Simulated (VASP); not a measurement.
# Se (Pm-3m) in VASP: notebook

The runs below take Se through single point, with PBE, HSE06.

Everything below comes from runs of VASP 6.6.1. Logs are shortened: lines on timing, memory, paths and dates and some standing lists are left out, and cuts for length are marked.

### Step 1. The cell of the first run

Symmetry: Pm-3m, No. 221, cubic system. The conventional cell has a = 2.831 Å, b = 2.831 Å, c = 2.831 Å, α = 90.00°, β = 90.00°, γ = 90.00°. Within 3.7 Å of Se (site symmetry m-3m) lie 6 Se at 2.83 Å.

This isn't the form of Se at room conditions, which is trigonal, of chains.

### Step 2. Single point, PBE

The input, INCAR:

```
SYSTEM = Se
ALGO = Normal
EDIFF = 1E-6
ENCUT = 520
GGA = PE
ISIF = 2
ISMEAR = -1
LASPH = .True.
LCHARG = .True.
LELF = .True.
LREAL = .False.
LVHAR = .True.
LWAVE = .False.
NBANDS = 9
NELM = 100
PREC = Accurate
SIGMA = 0.1
```

The input, KPOINTS:

```
k-points
0
Gamma
  6 6 6
  0 0 0
```

The input, POSCAR:

```
Se
1.0
    2.8307186005      0.0000000000      0.0000000000
    0.0000000000      2.8307186005      0.0000000000
    0.0000000000      0.0000000000      2.8307186005
Se
1
Direct
    0.0000000000      0.0000000000      0.0000000000
```

Potentials or basis: VASP PAW PBE potentials, release 64 (Se).

Started as:

```bash
cat potpaw_PBE.64/Se/POTCAR > POTCAR
mpirun -np 1 vasp_std > vasp.out
```

OUTCAR:

```text
SYSTEM = Se
   EDIFF = 1E-6
   ENCUT = 520
   GGA = PE
   ISIF = 2
   ISMEAR = -1
   LASPH = .True.
   LREAL = .False.
   NELM = 100
   PREC = Accurate

 ion  position               nearest neighbor table
   1  0.000  0.000  0.000-

  LATTYP: Found a simple cubic cell.
 ALAT       =     2.8307186005

  Lattice vectors:

 A1 = (   2.8307186005,   0.0000000000,   0.0000000000)
 A2 = (   0.0000000000,   2.8307186005,   0.0000000000)
 A3 = (   0.0000000000,   0.0000000000,   2.8307186005)

Analysis of symmetry for initial positions (statically):
=====================================================================
 Subroutine PRICEL returns:
 Original cell was already a primitive cell.

 Routine SETGRP: Setting up the symmetry group for a
 simple cubic supercell.

 Subroutine GETGRP returns: Found 48 space group operations
 (whereof 48 operations were pure point group operations)
 out of a pool of 48 trial point group operations.

The static configuration has the point symmetry O_h .

Analysis of symmetry for dynamics (positions and initial velocities):
=====================================================================
 Subroutine PRICEL returns:
 Original cell was already a primitive cell.

 Routine SETGRP: Setting up the symmetry group for a
 simple cubic supercell.

 Subroutine GETGRP returns: Found 48 space group operations
 (whereof 48 operations were pure point group operations)
 out of a pool of 48 trial point group operations.

The dynamic configuration has the point symmetry O_h .

 Subroutine INISYM returns: Found 48 space group operations
 (whereof 48 operations are pure point group operations),
 and found     1 'primitive' translations

----------------------------------------------------------------------------------------

                                     Primitive cell

  volume of cell :      22.6825

  direct lattice vectors                    reciprocal lattice vectors
     2.830718601  0.000000000  0.000000000     0.353267188  0.000000000  0.000000000
     0.000000000  2.830718601  0.000000000     0.000000000  0.353267188  0.000000000
     0.000000000  0.000000000  2.830718601     0.000000000  0.000000000  0.353267188

  length of vectors
     2.830718601  2.830718601  2.830718601     0.353267188  0.353267188  0.353267188

  position of ions in fractional coordinates (direct lattice)
     0.000000000  0.000000000  0.000000000

  ion indices of the primitive-cell ions
   primitive index   ion index
                 1           1

----------------------------------------------------------------------------------------

 KPOINTS: k-points

Automatic generation of k-mesh.
 Grid dimensions read from file:
 generate k-points for:    6    6    6

 Generating k-lattice:

  Cartesian coordinates                     Fractional coordinates (reciprocal lattice)
     0.058877865  0.000000000  0.000000000     0.166666667  0.000000000  0.000000000
     0.000000000  0.058877865  0.000000000     0.000000000  0.166666667  0.000000000
     0.000000000  0.000000000  0.058877865     0.000000000  0.000000000  0.166666667

  Length of vectors
     0.058877865  0.058877865  0.058877865

  Shift w.r.t. Gamma in fractional coordinates (k-lattice)
     0.000000000  0.000000000  0.000000000

 Subroutine IBZKPT returns following result:
 ===========================================

 Found     20 irreducible k-points:

 Following reciprocal coordinates:
            Coordinates               Weight
  0.000000  0.000000  0.000000      1.000000
  0.166667  0.000000  0.000000      6.000000
  0.333333  0.000000  0.000000      6.000000
  0.500000  0.000000  0.000000      3.000000
  0.166667  0.166667  0.000000     12.000000
  0.333333  0.166667  0.000000     24.000000
[... 12 lines left out ...]
  0.500000  0.500000  0.333333      6.000000
  0.500000  0.500000  0.500000      1.000000
   k-points           NKPTS =     20   k-points in BZ     NKDIM =     20   number of bands    NBANDS=      9
   number of dos      NEDOS =    301   number of ions     NIONS =      1
   total plane-waves  NPLWV =  13824
   dimension x,y,z NGX =    24 NGY =   24 NGZ =   24
   dimension x,y,z NGXF=    48 NGYF=   48 NGZF=   48
   ions per type =               1
   NGX,Y,Z   is equivalent  to a cutoff of  14.10, 14.10, 14.10 a.u.
   NGXF,Y,Z  is equivalent  to a cutoff of  28.19, 28.19, 28.19 a.u.
 SYSTEM =  Se
   PREC   = accura    normal or accurate (medium, high low for compatibility)
   ISTART =      0    job   : 0-new  1-cont  2-samecut
   ICHARG =      2    charge: 1-file 2-atom 10-const
   ISPIN  =      1    spin polarized calculation?
   LNONCOLLINEAR =      F non collinear calculations
   LSORBIT =      F    spin-orbit coupling
   LASPH  =      T    aspherical Exc in radial PAW
   ENCUT  =  520.0 eV  38.22 Ry    6.18 a.u.   5.26  5.26  5.26*2*pi/ulx,y,z
   NELM   =    100;   NELMIN=  2; NELMDL= -5     # of ELM steps
   EDIFF  = 0.1E-05   stopping-criterion for ELM
   LREAL  =      F    real-space projection
   EDIFFG = 0.1E-04   stopping-criterion for IOM
   NSW    =      0    number of steps for IOM
   IBRION =     -1    ionic relax: 0-MD 1-quasi-New 2-CG
   NFREE  =      0    steps in history (QN), initial steepest desc. (CG)
   ISIF   =      2    stress and relaxation
   ISYM   =      2    0-nonsym 1-usesym 2-fastsym
   POTIM  = 0.5000    time-step for ionic-motion
   TEBEG  =    0.0;   TEEND  =   0.0 temperature during run
   PSTRESS=    0.0 pullay stress
   NELECT =       6.0000    total number of electrons
   NUPDOWN=      -1.0000    fix difference up-down
   EMIN   =  10.00;   EMAX   =-10.00  energy-range for DOS
   EFERMI =   0.00;   METHOD = LEGACY
   ISMEAR =    -1;   SIGMA  =   0.10  broadening in eV -4-tet -1-fermi 0-gaus
   EFERMI_NEDOS =   21; number of points for ismear=-14 and -15
   IALGO  =     38    algorithm
   IMIX   =      4    mixing-type and parameters
     AMIX     =   0.40;   BMIX     =  1.00
     AMIX_MAG =   1.60;   BMIX_MAG =  1.00
  volume/ion in A,a.u.               =      22.68       153.07
  Fermi-wavevector in a.u.,A,eV,Ry     =   1.050901  1.985915 15.026183  1.104393
  Thomas-Fermi vector in A             =   2.185923
   LORBIT       =      0    0 simple, 1 ext, 2 COOP (PROOUT), +10 PAW based schemes
   GGA     = PE    functional components
   LHFCALC =     F    Hartree Fock is set to
   AEXX    =    0.0000 exact exchange contribution
   IVDW    =     0    specifies the selected vdW correction
   LEPSILON=     F    determine dielectric tensor
   LRPA    =     F    only Hartree local field effects (RPA)
 non-spin polarized calculation
  energy-cutoff  :      520.00
  volume of cell :       22.68
 maximum number of plane-waves:       627
 NGX is ok and might be reduce to    24

 number of electron       5.9999999 magnetization

 Free energy of the ion-electron system (eV)
  ---------------------------------------------------
  ext. energy  EPLUGINS =         0.00000000
  ---------------------------------------------------
  free energy    TOTEN  =        -3.18673928 eV

  energy without entropy =       -3.15160712  energy(sigma->0) =       -3.16917320

 E-fermi :   4.6084     XC(G=0):  -9.9087

 val. band max:        4.4750477069   @ k =   0.3333   0.1667   0.1667
 cond. band min:       4.6528691346   @ k =   0.3333   0.1667   0.1667
 fundamental gap:      0.1778214277
 Fermi energy:         4.6083842143

 k-point     1 :       0.0000    0.0000    0.0000
  band No.  band energies     occupation
      1     -11.3651      2.00000
      2       6.0238      0.00000
      3       6.0238      0.00000
      4       6.0238      0.00000
      5      12.4206      0.00000
      6      12.4206      0.00000
      7      12.4858      0.00000
      8      26.7786      0.00000
      9      26.7786      0.00000

 k-point     2 :       0.1667    0.0000    0.0000
  band No.  band energies     occupation
      1     -10.9822      2.00000
      2       3.0491      2.00000
      3       6.3202      0.00000
      4       6.3202      0.00000
      5      12.8103      0.00000
      6      12.9361      0.00000
      7      16.1830      0.00000
      8      22.9605      0.00000
      9      22.9605      0.00000

 k-point     3 :       0.3333    0.0000    0.0000
  band No.  band energies     occupation
      1     -10.0059      2.00000
      2      -0.6200      2.00000
      3       7.0102      0.00000
      4       7.0102      0.00000
      5      13.8231      0.00000
      6      14.3301      0.00000
      7      19.1984      0.00000
      8      19.5286      0.00000
      9      19.5286      0.00000

 k-point     4 :       0.5000    0.0000    0.0000
  band No.  band energies     occupation
      1      -9.3180      2.00000
      2      -2.2612      2.00000
      3       7.4256      0.00000
      4       7.4256      0.00000
      5      14.5664      0.00000
      6      16.1652      0.00000
      7      17.1631      0.00000
      8      18.1794      0.00000
      9      18.1794      0.00000

 k-point     5 :       0.1667    0.1667    0.0000
  band No.  band energies     occupation
      1     -10.5998      2.00000
      2       3.3686      1.99999
      3       3.4187      1.99999
      4       6.6129      0.00000
      5      13.2859      0.00000
      6      15.9045      0.00000
      7      16.7609      0.00000
      8      19.8429      0.00000
      9      22.8665      0.00000

 k-point     6 :       0.3333    0.1667    0.0000
  band No.  band energies     occupation
      1      -9.6250      2.00000
      2      -0.2551      2.00000
      3       4.2342      1.95366
      4       7.2927      0.00000
      5      13.9893      0.00000
      6      14.9640      0.00000
      7      18.2887      0.00000
      8      19.8963      0.00000
      9      20.9317      0.00000
[... 121 lines left out ...]
 k-point    17 :       0.3333    0.3333    0.3333
  band No.  band energies     occupation
      1      -7.3017      2.00000
      2       1.7756      2.00000
      3       1.7756      2.00000
      4       2.0145      2.00000
      5      11.5829      0.00000
      6      13.0020      0.00000
      7      13.0020      0.00000
      8      20.6746      0.00000
      9      25.6809      0.00000

 k-point    18 :       0.5000    0.3333    0.3333
  band No.  band energies     occupation
      1      -6.6140      2.00000
      2       0.2481      2.00000
      3       2.2947      2.00000
      4       2.5313      2.00000
      5      10.4428      0.00000
      6      11.5058      0.00000
      7      13.5014      0.00000
      8      18.7840      0.00000
      9      26.1844      0.00000

 k-point    19 :       0.5000    0.5000    0.3333
  band No.  band energies     occupation
      1      -5.9202      2.00000
      2       0.8123      2.00000
      3       0.8123      2.00000
      4       2.9346      2.00000
      5       9.3696      0.00000
      6      12.0289      0.00000
      7      12.0289      0.00000
      8      16.7746      0.00000
      9      27.5449      0.00000

 k-point    20 :       0.5000    0.5000    0.5000
  band No.  band energies     occupation
      1      -5.2138      2.00000
      2       1.3370      2.00000
      3       1.3370      2.00000
      4       1.3370      2.00000
      5      10.5208      0.00000
      6      10.5208      0.00000
      7      10.5208      0.00000
      8      14.6079      0.00000
      9      33.2945      0.00000

------------------------ aborting loop because EDIFF is reached ----------------------------------------

  FORCE on cell =-STRESS in cart. coord.  units (eV):
  Direction    XX          YY          ZZ          XY          YZ          ZX
  --------------------------------------------------------------------------------------
  -------------------------------------------------------------------------------------
  Total        0.0102581      0.0102581      0.0102581      0.0000000     -0.0000000      0.0000000
  in kB        0.7245842      0.7245842      0.7245842      0.0000000     -0.0000000      0.0000000
  external PRESSURE =       0.7245842 kB  Pullay stress =       0.0000000 kB

 VOLUME and BASIS-vectors are now :
 -----------------------------------------------------------------------------
  energy-cutoff  :      520.00
  volume of cell :       22.68
      direct lattice vectors                 reciprocal lattice vectors
     2.830718601  0.000000000  0.000000000     0.353267188  0.000000000  0.000000000
     0.000000000  2.830718601  0.000000000     0.000000000  0.353267188  0.000000000
     0.000000000  0.000000000  2.830718601     0.000000000  0.000000000  0.353267188

 POSITION                                       TOTAL-FORCE (eV/Angst)
 -----------------------------------------------------------------------------------
      0.00000      0.00000      0.00000         0.000000      0.000000      0.000000
 -----------------------------------------------------------------------------------
    total drift:                                0.000000     -0.000000     -0.000000

  FREE ENERGIE OF THE ION-ELECTRON SYSTEM (eV)
  ---------------------------------------------------
  free  energy   TOTEN  =        -3.1867392787 eV

  energy  without entropy=       -3.1516071203  energy(sigma->0) =       -3.16917320
```

Wall time 3.6 s (1 thread of AMD EPYC 7R13 (Zen 3), shared host); peak memory 0.1 GiB.

What came out:

```
Free energy            : -3.1867 eV
Pressure               : 0.1 GPa
Band gap on the k mesh : zero (bands 3 and 4 overlap by 6.09 eV)
```

Caveat: the k points lie up to 0.37 Å⁻¹ apart, too coarse for converged energies and pressures of a metal.

### Step 3. Single point, HSE06

POSCAR is that of step 2.

The input, INCAR.step1:

```
SYSTEM = Se
PREC = Accurate ; ENCUT = 520
EDIFF = 1E-5 ; ISMEAR = -1
SIGMA = 0.1 ; LREAL = .FALSE.
LASPH = .TRUE. ; NELM = 60
ALGO = Normal ; ISIF = 2
LWAVE = .TRUE. ; LCHARG = .FALSE.
NBANDS = 9 ; GGA = PE
```

The input, INCAR.step2:

```
SYSTEM = Se
PREC = Accurate ; ENCUT = 520
EDIFF = 1E-6 ; ISMEAR = -1
SIGMA = 0.1 ; LREAL = .FALSE.
LASPH = .TRUE. ; NELM = 60
ALGO = Normal ; ISIF = 2
LWAVE = .FALSE. ; LCHARG = .FALSE.
GGA = PE ; LHFCALC = .TRUE.
HFSCREEN = 0.2079 ; PRECFOCK = Normal
NBANDS = 9 ; ISTART = 1
```

The input, KPOINTS:

```
regular mesh
0
G
  6 6 6
  0 0 0
```

Potentials or basis: VASP PAW PBE potentials, release 64 (Se).

Started as:

```bash
cat potpaw_PBE.64/Se/POTCAR > POTCAR
cp INCAR.step1 INCAR
mpirun -np 1 vasp_std > vasp.out
cp INCAR.step2 INCAR
mpirun -np 1 vasp_std > vasp.out
```

OUTCAR:

```text
SYSTEM = Se
   PREC = Accurate
   ENCUT = 520
   EDIFF = 1E-6
   ISMEAR = -1
   LREAL = .FALSE.
   LASPH = .TRUE.
   NELM = 60
   ISIF = 2
   GGA = PE
   LHFCALC = .TRUE.
   HFSCREEN = 0.2079
   PRECFOCK = Normal
   ISTART = 1

 ion  position               nearest neighbor table
   1  0.000  0.000  0.000-

  LATTYP: Found a simple cubic cell.
 ALAT       =     2.8307186005

  Lattice vectors:

 A1 = (   2.8307186005,   0.0000000000,   0.0000000000)
 A2 = (   0.0000000000,   2.8307186005,   0.0000000000)
 A3 = (   0.0000000000,   0.0000000000,   2.8307186005)

Analysis of symmetry for initial positions (statically):
=====================================================================
 Subroutine PRICEL returns:
 Original cell was already a primitive cell.

 Routine SETGRP: Setting up the symmetry group for a
 simple cubic supercell.

 Subroutine GETGRP returns: Found 48 space group operations
 (whereof 48 operations were pure point group operations)
 out of a pool of 48 trial point group operations.

The static configuration has the point symmetry O_h .

[... 163 lines left out ...]
 val. band max:        4.2296421042   @ k =   0.3333   0.1667   0.1667
 cond. band min:       4.5172965895   @ k =   0.3333   0.1667   0.1667
 fundamental gap:      0.2876544853
 Fermi energy:         4.4333640305

 k-point     1 :       0.0000    0.0000    0.0000
  band No.  band energies     occupation
      1     -13.3881      2.00000
      2       6.0145      0.00000
      3       6.0145      0.00000
      4       6.0145      0.00000
      5      12.7683      0.00000
      6      12.7683      0.00000
      7      12.9177      0.00000
      8      27.8642      0.00000
      9      27.8642      0.00000
[... 217 lines left out ...]
 k-point    20 :       0.5000    0.5000    0.5000
  band No.  band energies     occupation
      1      -6.4037      2.00000
      2       0.5795      2.00000
      3       0.5795      2.00000
      4       0.5795      2.00000
      5      10.8764      0.00000
      6      10.8764      0.00000
      7      10.8764      0.00000
      8      15.0652      0.00000
      9      34.6071      0.00000

------------------------ aborting loop because EDIFF is reached ----------------------------------------

  FORCE on cell =-STRESS in cart. coord.  units (eV):
  Direction    XX          YY          ZZ          XY          YZ          ZX
  --------------------------------------------------------------------------------------
  -------------------------------------------------------------------------------------
  Total       -0.5564355     -0.5564355     -0.5564355     -0.0000000     -0.0000000     -0.0000000
  in kB      -39.3038734    -39.3038734    -39.3038734     -0.0000000     -0.0000000     -0.0000000
  external PRESSURE =     -39.3038734 kB  Pullay stress =       0.0000000 kB

 VOLUME and BASIS-vectors are now :
 -----------------------------------------------------------------------------
  energy-cutoff  :      520.00
  volume of cell :       22.68
      direct lattice vectors                 reciprocal lattice vectors
     2.830718601  0.000000000  0.000000000     0.353267188  0.000000000  0.000000000
     0.000000000  2.830718601  0.000000000     0.000000000  0.353267188  0.000000000
     0.000000000  0.000000000  2.830718601     0.000000000  0.000000000  0.353267188

 POSITION                                       TOTAL-FORCE (eV/Angst)
 -----------------------------------------------------------------------------------
      0.00000      0.00000      0.00000         0.000000      0.000000      0.000000
 -----------------------------------------------------------------------------------
    total drift:                               -0.000000      0.000000      0.000000

  FREE ENERGIE OF THE ION-ELECTRON SYSTEM (eV)
  ---------------------------------------------------
  free  energy   TOTEN  =        -3.8764401614 eV

  energy  without entropy=       -3.8480733059  energy(sigma->0) =       -3.86225673
```

Run time: 3 min. Hardware: 1 thread of AMD EPYC 7R13 (Zen 3), shared host; peak memory 0.21 GiB.

Results:

```
Free energy            : -3.8764 eV
Pressure               : -3.9 GPa
Band gap on the k mesh : zero (bands 3 and 4 overlap by 7.10 eV)
```

Caveat: the k points lie up to 0.37 Å⁻¹ apart, too coarse for converged energies and pressures of a metal; the PAW data sets were made with another functional, which shifts forces and pressure a little.

The gap in the log of VASP goes by the Fermi energy; the results here count the filled bands.